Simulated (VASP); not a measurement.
Write the native input for VASP 6.6.1 that does the following.

```
Task                   : electric field gradients
Functional             : LDA
Potentials or basis    : VASP PAW LDA potentials, release 64 (B)
Cutoff                 : 520 eV
k mesh                 : 18 × 18 × 18
Occupations            : fermi-dirac, width 0.08 eV
Spin                   : no spin polarisation
Dipole correction      : no
Further INCAR settings : ALGO = Normal; EDIFF = 1e-08; NBANDS = 8
```

The structure of B lies in POSCAR:

```
B
1.0
   -1.1538004908      1.1538004908      1.1538004908
    1.1538004908     -1.1538004908      1.1538004908
    1.1538004908      1.1538004908     -1.1538004908
B
1
Direct
    0.0000000000      0.0000000000      0.0000000000
```

One way to write it, as run:

INCAR

```
PREC     = Accurate       # precision mode
ENCUT    = 520            # plane-wave cutoff, eV
EDIFF    = 1E-8           # SCF threshold, eV
ISMEAR   = -1             # smearing method
SIGMA    = 0.08           # smearing width, eV
LREAL    = False          # projectors in reciprocal space
LASPH    = True           # aspherical terms in the spheres
NELM     = 80             # most SCF steps
ALGO     = Normal         # electronic algorithm
ISIF     = 2              # what is computed and relaxed
LWAVE    = False          # write WAVECAR
LCHARG   = False          # write CHGCAR
GGA      = CA             # functional
LEFG     = True         
NBANDS   = 8              # bands
```

KPOINTS

```
Automatic mesh
0
Gamma
  18 18 18
```

Potentials or basis: VASP PAW LDA potentials, release 64 (B).

Command:

```console
$ cat potpaw_LDA.64/B/POTCAR > POTCAR
$ mpirun -np 1 vasp_std > vasp.out
```

It gave:

- Pressure: -8.0 GPa

Caveat: without QUAD_EFG the Cq values of the log hold for a quadrupole moment of 1 mb, not for the nuclei.

Wall time 5.8 s on 1 thread of Intel(R) Xeon(R) Platinum 8259CL CPU @ 2.50GHz (Skylake/Cascade Lake), with other jobs on the host, peak memory 0.11 GiB.
